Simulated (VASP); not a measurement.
# S (P3_221) in VASP: notebook

The runs below take S through single point, relaxation of cell and atoms, with PBEsol.

All numbers are computed with VASP 6.6.1; they aren't measurements. Logs are shortened: lines on timing, memory, paths and dates and some standing lists are left out, and cuts for length are marked.

### Step 1. The cell of the first run

It takes space group P3_221 (No. 154, trigonal). Conventional cell: a = 4.414 Å, b = 4.414 Å, c = 4.398 Å, α = 90.00°, β = 90.00°, γ = 120.00°. Within 2.7 Å of S (site symmetry 2) lie 2 S at 2.07 Å.

### Step 2. Single point, PBEsol

The input, INCAR:

```
PREC = Accurate ; ENCUT = 520
EDIFF = 1E-7 ; ISMEAR = 0
SIGMA = 0.02 ; LREAL = F
LASPH = T ; NELM = 100
ALGO = Normal ; ISIF = 2
LWAVE = F ; LCHARG = F
GGA = PS ; NBANDS = 16
```

The input, KPOINTS:

```
Automatic mesh
0
Gamma
  9 9 6
```

The input, POSCAR:

```
S
1.0
    4.4139169362      0.0000000000      0.0000000000
   -2.2069584681      3.8225641969      0.0000000000
    0.0000000000      0.0000000000      4.3984118101
S
3
Direct
    0.1919036057      0.0000000000      0.1666666667
    0.0000000000      0.1919036057      0.8333333333
    0.8080963943      0.8080963943      0.5000000000
```

Potentials or basis: VASP PAW PBE potentials, release 64 (S).

The run is started by

```sh
$ cat potpaw_PBE.64/S/POTCAR > POTCAR
$ mpirun -np 1 vasp_std > vasp.out
```

OUTCAR:

```text
PREC = Accurate
   ENCUT = 520
   EDIFF = 1E-7
   ISMEAR = 0
   LREAL = F
   LASPH = T
   NELM = 100
   ISIF = 2
   GGA = PS

 ion  position               nearest neighbor table
   1  0.192  0.000  0.167-   3 2.07   2 2.07
   2  0.000  0.192  0.833-   3 2.07   1 2.07
   3  0.808  0.808  0.500-   2 2.07   1 2.07

  LATTYP: Found a hexagonal cell.
 ALAT       =     4.4139169362
 C/A-ratio  =     0.9964872184

  Lattice vectors:

 A1 = (   4.4139169362,   0.0000000000,   0.0000000000)
 A2 = (  -2.2069584681,   3.8225641969,   0.0000000000)
 A3 = (   0.0000000000,   0.0000000000,   4.3984118101)

Analysis of symmetry for initial positions (statically):
=====================================================================
 Subroutine PRICEL returns:
 Original cell was already a primitive cell.

 Routine SETGRP: Setting up the symmetry group for a
 hexagonal supercell.

 Subroutine GETGRP returns: Found  6 space group operations
 (whereof  2 operations were pure point group operations)
 out of a pool of 24 trial point group operations.

The static configuration has the point symmetry C_2 .
 The point group associated with its full space group is D_3 .

Analysis of symmetry for dynamics (positions and initial velocities):
=====================================================================
 Subroutine PRICEL returns:
 Original cell was already a primitive cell.

 Routine SETGRP: Setting up the symmetry group for a
 hexagonal supercell.

 Subroutine GETGRP returns: Found  6 space group operations
 (whereof  2 operations were pure point group operations)
 out of a pool of 24 trial point group operations.

The dynamic configuration has the point symmetry C_2 .
 The point group associated with its full space group is D_3 .

 Subroutine INISYM returns: Found  6 space group operations
 (whereof  2 operations are pure point group operations),
 and found     1 'primitive' translations

----------------------------------------------------------------------------------------

                                     Primitive cell

  volume of cell :      74.2121

  direct lattice vectors                    reciprocal lattice vectors
     4.413916936  0.000000000  0.000000000     0.226556144  0.130802251  0.000000000
    -2.206958468  3.822564197  0.000000000     0.000000000  0.261604501  0.000000000
     0.000000000  0.000000000  4.398411810     0.000000000  0.000000000  0.227354791

  length of vectors
[... 81 lines left out ...]
   LASPH  =      T    aspherical Exc in radial PAW
   ENCUT  =  520.0 eV  38.22 Ry    6.18 a.u.   8.21  8.21  8.18*2*pi/ulx,y,z
   NELM   =    100;   NELMIN=  2; NELMDL= -5     # of ELM steps
   EDIFF  = 0.1E-06   stopping-criterion for ELM
   LREAL  =      F    real-space projection
   EDIFFG = 0.1E-05   stopping-criterion for IOM
   NSW    =      0    number of steps for IOM
   IBRION =     -1    ionic relax: 0-MD 1-quasi-New 2-CG
   NFREE  =      0    steps in history (QN), initial steepest desc. (CG)
   ISIF   =      2    stress and relaxation
   ISYM   =      2    0-nonsym 1-usesym 2-fastsym
   POTIM  = 0.5000    time-step for ionic-motion
   TEBEG  =    0.0;   TEEND  =   0.0 temperature during run
   PSTRESS=    0.0 pullay stress
   NELECT =      18.0000    total number of electrons
   NUPDOWN=      -1.0000    fix difference up-down
   EMIN   =  10.00;   EMAX   =-10.00  energy-range for DOS
   EFERMI =   0.00;   METHOD = LEGACY
   ISMEAR =     0;   SIGMA  =   0.02  broadening in eV -4-tet -1-fermi 0-gaus
   EFERMI_NEDOS =   21; number of points for ismear=-14 and -15
   IALGO  =     38    algorithm
   IMIX   =      4    mixing-type and parameters
     AMIX     =   0.40;   BMIX     =  1.00
     AMIX_MAG =   1.60;   BMIX_MAG =  1.00
  volume/ion in A,a.u.               =      24.74       166.94
  Fermi-wavevector in a.u.,A,eV,Ry     =   1.020957  1.929329 14.182072  1.042353
  Thomas-Fermi vector in A             =   2.154555
   LORBIT       =      0    0 simple, 1 ext, 2 COOP (PROOUT), +10 PAW based schemes
   GGA     = PS    functional components
   LHFCALC =     F    Hartree Fock is set to
   AEXX    =    0.0000 exact exchange contribution
   IVDW    =     0    specifies the selected vdW correction
   LEPSILON=     F    determine dielectric tensor
   LRPA    =     F    only Hartree local field effects (RPA)
 non-spin polarized calculation
 Gauss-broadening in eV      SIGMA  =   0.02
  energy-cutoff  :      520.00
  volume of cell :       74.21
 maximum number of plane-waves:      2027
 NGX is ok and might be reduce to    36
   NGX = 17   NGY = 17   NGZ = 17

 number of electron      17.9999998 magnetization

 Free energy of the ion-electron system (eV)
  ---------------------------------------------------
  ext. energy  EPLUGINS =         0.00000000
  ---------------------------------------------------
  free energy    TOTEN  =       -13.07061766 eV

  energy without entropy =      -13.07061766  energy(sigma->0) =      -13.07061766

 E-fermi :   2.6354     XC(G=0):  -8.6363

 val. band max:        2.5116187337   @ k =   0.4444   0.1111   0.5000
 cond. band min:       4.4742502487   @ k =   0.0000   0.0000   0.5000
 fundamental gap:      1.9626315150
 Fermi energy:         2.6353980781

 k-point     1 :       0.0000    0.0000    0.0000
  band No.  band energies     occupation
      1     -14.0910      2.00000
      2      -8.8863      2.00000
      3      -8.8863      2.00000
      4      -2.0503      2.00000
      5      -2.0503      2.00000
      6      -1.4221      2.00000
[... 433 lines left out ...]
      3      -7.7678      2.00000
      4      -2.9207      2.00000
      5      -2.5977      2.00000
      6      -0.9299      2.00000
[... 8 lines left out ...]
     15      10.5243      0.00000
     16      11.5354      0.00000

 [... further k-points ...]
[... 5 lines left out ...]
  --------------------------------------------------------------------------------------
  -------------------------------------------------------------------------------------
  Total       -0.1062173     -0.1062173     -0.2440727      0.0000000      0.0000000      0.0000000
  in kB       -2.2931427     -2.2931427     -5.2693237      0.0000000      0.0000000      0.0000000
  external PRESSURE =      -3.2852030 kB  Pullay stress =       0.0000000 kB

 VOLUME and BASIS-vectors are now :
 -----------------------------------------------------------------------------
  energy-cutoff  :      520.00
  volume of cell :       74.21
      direct lattice vectors                 reciprocal lattice vectors
     4.413916936  0.000000000  0.000000000     0.226556144  0.130802251  0.000000000
    -2.206958468  3.822564197  0.000000000     0.000000000  0.261604501  0.000000000
     0.000000000  0.000000000  4.398411810     0.000000000  0.000000000  0.227354791

 POSITION                                       TOTAL-FORCE (eV/Angst)
 -----------------------------------------------------------------------------------
      0.84705      0.00000      0.73307        -0.083784     -0.000000      0.000000
     -0.42352      0.73356      3.66534         0.041892     -0.072559     -0.000000
      1.78344      3.08900      2.19921         0.041892      0.072559     -0.000000
 -----------------------------------------------------------------------------------
    total drift:                                0.000000      0.000000     -0.000000

  FREE ENERGIE OF THE ION-ELECTRON SYSTEM (eV)
  ---------------------------------------------------
  free  energy   TOTEN  =       -13.0706176553 eV

  energy  without entropy=      -13.0706176553  energy(sigma->0) =      -13.07061766
```

OSZICAR:

```text
N       E                     dE             d eps       ncg     rms          rms(c)
DAV:   1     0.798465380744E+02    0.79847E+02   -0.76076E+03  1984   0.949E+02
DAV:   2    -0.795773159565E+01   -0.87804E+02   -0.83807E+02  2696   0.164E+02
DAV:   3    -0.131221205729E+02   -0.51644E+01   -0.51460E+01  2640   0.455E+01
DAV:   4    -0.131800790406E+02   -0.57958E-01   -0.57945E-01  2640   0.572E+00
DAV:   5    -0.131813822005E+02   -0.13032E-02   -0.13031E-02  2720   0.829E-01    0.185E+01
DAV:   6    -0.131020432183E+02    0.79339E-01   -0.36481E-02  2544   0.108E+00    0.113E+01
DAV:   7    -0.130707776702E+02    0.31266E-01   -0.70891E-02  2448   0.152E+00    0.236E-01
DAV:   8    -0.130705008690E+02    0.27680E-03   -0.43172E-03  2376   0.431E-01    0.680E-02
DAV:   9    -0.130705760439E+02   -0.75175E-04   -0.16294E-04  2888   0.829E-02    0.379E-02
DAV:  10    -0.130706088769E+02   -0.32833E-04   -0.21760E-05  2432   0.296E-02    0.195E-02
DAV:  11    -0.130706167079E+02   -0.78309E-05   -0.53360E-06  2752   0.138E-02    0.428E-03
DAV:  12    -0.130706176774E+02   -0.96958E-06   -0.95736E-07  2480   0.601E-03    0.150E-03
DAV:  13    -0.130706176553E+02    0.22128E-07   -0.98975E-08  2352   0.205E-03
   1 F= -.13070618E+02 E0= -.13070618E+02  d E =-.326397E-20
```

It took 44 s on 1 thread of AMD EPYC 9R45 (Zen 5), shared host; peak memory 0.19 GiB.

What came out:

```yaml
Free_energy: -13.0706 eV
Pressure: -0.3 GPa
Largest_force: 0.084 eV/Å
Band_gap_on_the_k_mesh: 1.96 eV, indirect (least direct gap 2.24 eV)
```

Forces in eV/Å, atoms in the order of the input:
```
S   -0.084  0.000  0.000
S    0.042 -0.073  0.000
S    0.042  0.073  0.000
```

Stress tensor (GPa, compression positive):
```
-0.23  0.00  0.00
 0.00 -0.23  0.00
 0.00  0.00 -0.53
```

Levels at points of the mesh, in eV from the valence-band top:
| k point | band 5 | band 6 | band 7 | band 8 | band 9 | band 10 | band 11 | band 12 | band 13 | band 14 |
| --- | --- | --- | --- | --- | --- | --- | --- | --- | --- | --- |
| (0.00, 0.00, 0.00) | -4.56 | -3.93 | -2.59 | -2.59 | -0.37 | 3.08 | 3.13 | 3.13 | 6.20 | 6.88 |
| (0.00, 0.00, 0.50) | -4.07 | -4.07 | -1.54 | -1.54 | -0.92 | 1.96 | 2.04 | 2.04 | 6.67 | 8.11 |

Caveat: the PAW data sets were made with another functional, which shifts forces and pressure a little. A hybrid or GW would open this gap; PBEsol tends to underestimate it.

### Step 3. Relaxation of cell and atoms, PBEsol

This run uses another cell than the first one, of 23.23 Å³/atom, 0.939 times its volume.

The input, INCAR:

```
SYSTEM = S
PREC = Accurate
ENCUT = 600
EDIFF = 1E-6
ISMEAR = 0
SIGMA = 0.02
LREAL = .FALSE.
LASPH = .TRUE.
NELM = 100
ALGO = Normal
ISIF = 3
LWAVE = .FALSE.
LCHARG = .FALSE.
GGA = PS
IBRION = 2
NSW = 80
EDIFFG = -0.01
```

The input, KPOINTS:

```
regular mesh
0
G
  9 9 6
  0 0 0
```

The input, POSCAR:

```
S
1.0
    4.2570596055      0.0000000000      0.0000000000
   -2.1285298028      3.6867217638      0.0000000000
    0.0000000000      0.0000000000      4.4411077286
S
3
Direct
    0.1983762863      0.0000000000      0.1666666667
    0.0000000000      0.1983762863      0.8333333333
    0.8016237137      0.8016237137      0.5000000000
```

Potentials or basis: VASP PAW PBE potentials, release 64 (S).

The run is started by

```sh
$ cat potpaw_PBE.64/S/POTCAR > POTCAR
$ mpirun -np 1 vasp_std > vasp.out
```

Wall time 3.5 min (1 thread of AMD EPYC 9R45 (Zen 5), shared host); peak memory 0.19 GiB.

Results (log left out):

| Item | Value |
| --- | --- |
| Free energy | -13.0717 eV |
| Relaxed volume | 24.99 Å³/atom |
| Relaxed cell | a = 4.441 Å, b = 4.441 Å, c = 4.388 Å, α = 90.00°, β = 90.00°, γ = 120.00° |
| Space group after relaxing (to 0.05 Å) | P3_221 (No. 154) |
| Energy gained by relaxing | 3.4 meV/atom |
| Ionic steps | 11 |
| Pressure after relaxing | 0.0 GPa |
| Largest force after relaxing | 0.007 eV/Å |
| Band gap on the k mesh | 2.01 eV, indirect (least direct gap 2.28 eV) |

Forces in eV/Å, atoms in the order of the input:
```
S    0.007  0.000  0.000
S   -0.003  0.006  0.000
S   -0.003 -0.006  0.000
```

The path:
```
step  energy change (eV)  largest force (eV/Å)  pressure (GPa)  volume (Å³)
   1              0.0000                0.0812           -0.20        69.70
   2             -0.0015                0.0735            0.63        69.40
   3             -0.0017                0.0386            0.45        69.47
   4             -0.0036                0.0158            0.35        69.91
   5             -0.0046                0.1006            0.20        70.59
   6             -0.0064                0.0808            0.17        71.34
   7             -0.0096                0.0127            0.16        73.62
   8             -0.0099                0.0233            0.18        74.70
   9             -0.0088                0.1279           -0.54        75.54
  10             -0.0101                0.0155           -0.01        74.91
  11             -0.0101                0.0067            0.00        74.96
```

Final structure:
```yaml
crystal:
  lattice:
    - [4.44137, 0.00000, 0.00000]
    - [-2.22068, 3.84634, 0.00000]
    - [0.00000, 0.00000, 4.38820]
  atoms:
    - { symbol: S, position: [0.19010, 0.00000, 0.16667] }
    - { symbol: S, position: [0.00000, 0.19010, 0.83333] }
    - { symbol: S, position: [0.80990, 0.80990, 0.50000] }
```

Levels at points of the mesh, in eV from the valence-band top:
```
           k point  band 7  band 8  band 9  band 10  band 11  band 12
(0.00, 0.00, 0.00)   -2.59   -2.59   -0.37     3.15     3.19     3.19
(0.00, 0.00, 0.50)   -1.51   -1.51   -0.90     2.01     2.08     2.08
```

Caveat: the PAW data sets were made with another functional, which shifts forces and pressure a little. A k mesh can miss the band edges.
